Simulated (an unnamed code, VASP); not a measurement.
**ZrS: VASP beside the unnamed code**

```
Zr S
1.0
     2.58308    2.58308    0.00000
    -2.58308    2.58308    0.00000
     0.00000    0.00000    5.11449
Zr S
2 2
Direct
  0.00000 0.00000 0.00000
  0.50000 0.50000 0.50000
  0.50000 0.50000 0.00000
  0.00000 0.00000 0.50000
```

Change from the starting cell: strain along c alone, the other axes held, atoms relaxed: -1.0 %.

Alike in both runs: task single point; functional PBEsol; k mesh 14 × 14 × 10; occupations gaussian, width 0.1 eV; no spin polarisation.

|  | VASP | unnamed code |
| --- | --- | --- |
| version | VASP 6.6.1 | unnamed code |
| potentials or method | VASP PAW PBE potentials, release 64 (Zr_sv, S), cutoff 520 eV | scalar-relativistic, plane waves, PAW |
| valence electrons in the cell | 36 | 36 |

|  | VASP | unnamed code | unnamed code less VASP |
| --- | --- | --- | --- |
| gap on the k mesh at the Fermi level (eV) | none | none | - |
| pressure (GPa) | 1.7 | 1.5 | -0.23 |
| traceless stress, the component that is largest in VASP (GPa) | 1.81 | 1.81 | -0.003 |

VASP's potentials were made for PBE, not for PBEsol. A gap of «none» marks a metal or a gap that the smearing closes.

How long it took:

|  | VASP | unnamed code |
| --- | --- | --- |
| wall time | not given | 25 s |
| run on | 1 core | 1 thread |
| processor | AMD EPYC 7R13 | Arm Neoverse V2 |
| launch command | `mpirun -np 1 vasp_std > vasp.out` | `dft run input.yaml --threads 1 --pin off --max-ram 2560MiB --backend cpu --events-out ev --progress --plain --runs-dir out` |

Each run was timed once on a host shared with other jobs, which can slow it. A time includes anything else that the run computed. The unnamed code was a development build.
